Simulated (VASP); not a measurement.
Wanted: the native input for a VASP 6.6.1 run.

| Property | Result |
| --- | --- |
| Task | single point |
| Functional | r2SCAN |
| Potentials or basis | VASP PAW PBE potentials, release 64 (Hg, Te) |
| Cutoff | 440 eV |
| k mesh | 4 × 4 × 1 |
| Occupations | methfessel-paxton, width 0.05 eV |
| Spin | no spin polarisation |
| Dipole correction | yes |
| Further INCAR settings | ALGO = Normal; EDIFF = 1e-06; NBANDS = 26 |

The system is HgTe, a slab with vacuum.

```
CELL_PARAMETERS angstrom
4.54599 0.00000 0.00000
2.27299 3.93694 0.00000
0.00000 0.00000 19.49562
ATOMIC_POSITIONS crystal
Hg 0.00000 0.00000 0.33341
Hg 0.66667 0.66667 0.52380
Te 0.00000 0.00000 0.47620
Te 0.66667 0.66667 0.66659
```

One way to write it, as run:

POSCAR

```
HgTe
1.0
    4.5459894962      0.0000000000      0.0000000000
    2.2729947481      3.9369423891      0.0000000000
    0.0000000000      0.0000000000     19.4956235411
Hg Te
2 2
Direct
    0.0000000000      0.0000000000      0.3334081614
    0.6666666667      0.6666666667      0.5237988341
    0.0000000000      1.0000000000      0.4762011659
    0.6666666667      0.6666666667      0.6665918386
```

INCAR.step1

```
PREC = Accurate
ENCUT = 440
ISMEAR = 1
SIGMA = 0.05
LREAL = False
LASPH = True
NELM = 120
LDIPOL = True
IDIPOL = 3
DIPOL = 0.5 0.5 0.500
NBANDS = 26
GGA = PE
ALGO = Normal
EDIFF = 1E-5
LWAVE = True
LCHARG = False
GGA_COMPAT = False
NELMDL = -8
```

INCAR.step2

```
PREC = Accurate
ENCUT = 440
EDIFF = 1E-6
ISMEAR = 1
SIGMA = 0.05
LREAL = False
LASPH = True
NELM = 120
ALGO = Normal
ISIF = 2
LWAVE = False
LCHARG = True
LDIPOL = True
IDIPOL = 3
DIPOL = 0.5 0.5 0.500
METAGGA = R2SCAN
LMIXTAU = True
LELF = True
LVHAR = True
LVACPOTAV = True
NBANDS = 26
ISTART = 1
GGA_COMPAT = False
```

KPOINTS

```
regular mesh
0
Gamma
  4 4 1
```

Potentials or basis: VASP PAW PBE potentials, release 64 (Hg, Te).

Command:

```sh
$ cat potpaw_PBE.64/Hg/POTCAR potpaw_PBE.64/Te/POTCAR > POTCAR
$ cp INCAR.step1 INCAR
$ mpirun -np 1 vasp_std > vasp.out
$ cp INCAR.step2 INCAR
$ mpirun -np 1 vasp_std > vasp.out
```

Results of the run:

```yaml
Largest_force: 0.926 eV/Å
Band_gap_on_the_k_mesh: zero (bands 18 and 19 overlap by 0.41 eV)
```

Caveat: the k points lie up to 0.40 Å⁻¹ apart; the PAW data sets were made with another functional, which shifts forces and pressure a little; spin-orbit coupling is left out, which moves the levels of the heavy elements.

Run time: 4.4 min on 1 thread of Intel Xeon 8481C, with other jobs on the host, peak memory 0.4 GiB.
